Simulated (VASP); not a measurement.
# Si15F: single point with PBEsol

The system is Si15F, a slab with vacuum.

```
CELL_PARAMETERS angstrom
2.71639 -2.71639 0.00000
0.00000 2.71639 -2.71639
34.75468 34.75468 34.75468
ATOMIC_POSITIONS crystal
Si 0.00458 0.00163 0.87059
Si 0.00103 0.99942 0.24620
Si 0.00120 0.00014 0.40243
Si 0.00229 0.00068 0.55865
Si 0.00377 0.00119 0.71487
Si 0.00113 0.99921 0.12955
Si 0.00094 0.99965 0.28528
Si 0.00145 0.00034 0.44150
Si 0.00275 0.00095 0.59772
Si 0.00401 0.00134 0.75394
Si 0.33444 0.66590 0.14206
Si 0.33427 0.66635 0.29828
Si 0.33482 0.66703 0.45450
Si 0.33615 0.66763 0.61072
Si 0.33738 0.66802 0.76693
Si 0.33437 0.66580 0.18117
Si 0.33440 0.66653 0.33735
Si 0.33514 0.66718 0.49358
Si 0.33652 0.66765 0.64980
Si 0.33770 0.66809 0.80599
Si 0.66768 0.33250 0.19415
Si 0.66774 0.33323 0.35035
Si 0.66852 0.33387 0.50658
Si 0.66992 0.33433 0.66280
Si 0.67106 0.33477 0.81897
Si 0.66771 0.33272 0.23321
Si 0.66785 0.33345 0.38943
Si 0.66890 0.33400 0.54565
Si 0.67038 0.33450 0.70187
Si 0.67125 0.33495 0.85807
F 0.00447 0.00161 0.89736
F 0.00119 0.99918 0.10277
```

- Program: VASP 6.6.1
- Task: single point
- Functional: PBEsol
- Potentials or basis: VASP PAW PBE potentials, release 64 (Si, F)
- Cutoff: 520 eV
- k mesh: 6 × 6 × 1
- Occupations: fermi-dirac, width 0.05 eV
- Spin: no spin polarisation
- Dipole correction: no
- Further INCAR settings: LREAL = Auto; ALGO = Normal; EDIFF = 1e-06; NBANDS = 89

```
Largest force          : 0.258 eV/Å
Band gap on the k mesh : 0.57 eV (least direct gap 1.44 eV)
```

Forces on the atoms (eV/Å):
```
Si  -0.143 -0.139 -0.140
Si   0.003 -0.002  0.001
Si   0.003 -0.002  0.000
Si   0.001 -0.001 -0.001
Si  -0.001  0.000  0.000
Si   0.135  0.138  0.134
Si   0.003  0.003  0.002
Si   0.003  0.001  0.003
Si   0.003  0.001  0.002
Si   0.000  0.000  0.000
Si   0.006  0.000  0.004
Si   0.000 -0.004 -0.001
Si  -0.001 -0.003 -0.002
Si  -0.001 -0.001 -0.001
Si   0.001  0.001  0.002
Si  -0.004 -0.001 -0.006
Si  -0.002 -0.001 -0.002
Si  -0.002 -0.003 -0.002
Si  -0.002 -0.001 -0.001
Si  -0.009 -0.004 -0.005
Si   0.007  0.007  0.005
Si   0.001  0.002  0.001
Si   0.000  0.001  0.001
Si  -0.001  0.002  0.001
Si   0.000  0.004  0.004
Si  -0.002  0.002 -0.002
Si   0.001  0.002  0.002
Si   0.001  0.002  0.003
Si   0.000  0.001  0.001
Si  -0.005 -0.004 -0.004
F    0.152  0.147  0.148
F   -0.146 -0.148 -0.146
```

Levels at points of the mesh, in eV from the valence-band top:
| k point | band 64 | band 65 | band 66 | band 67 | band 68 | band 69 | band 70 | band 71 |
| --- | --- | --- | --- | --- | --- | --- | --- | --- |
| (0.00, 0.00, 0.00) | -0.01 | -0.01 | 0.00 | 0.00 | 1.44 | 1.45 | 1.47 | 1.52 |
| (0.50, 0.00, 0.00) | -1.32 | -1.31 | -1.22 | -1.20 | 0.57 | 0.59 | 0.67 | 0.69 |
| (0.00, 0.50, 0.00) | -1.32 | -1.31 | -1.22 | -1.20 | 0.57 | 0.59 | 0.67 | 0.69 |
| (0.50, 0.50, 0.00) | -1.32 | -1.31 | -1.22 | -1.20 | 0.57 | 0.59 | 0.67 | 0.69 |

Wall time 16 min on 4 MPI ranks on Oxide Virtual Turin-like Processor, with other jobs on the host, peak memory 1.3 GiB a rank.

Caveat: there is no dipole correction, which matters where the two faces differ; the PAW data sets were made with another functional, which shifts forces and pressure a little.
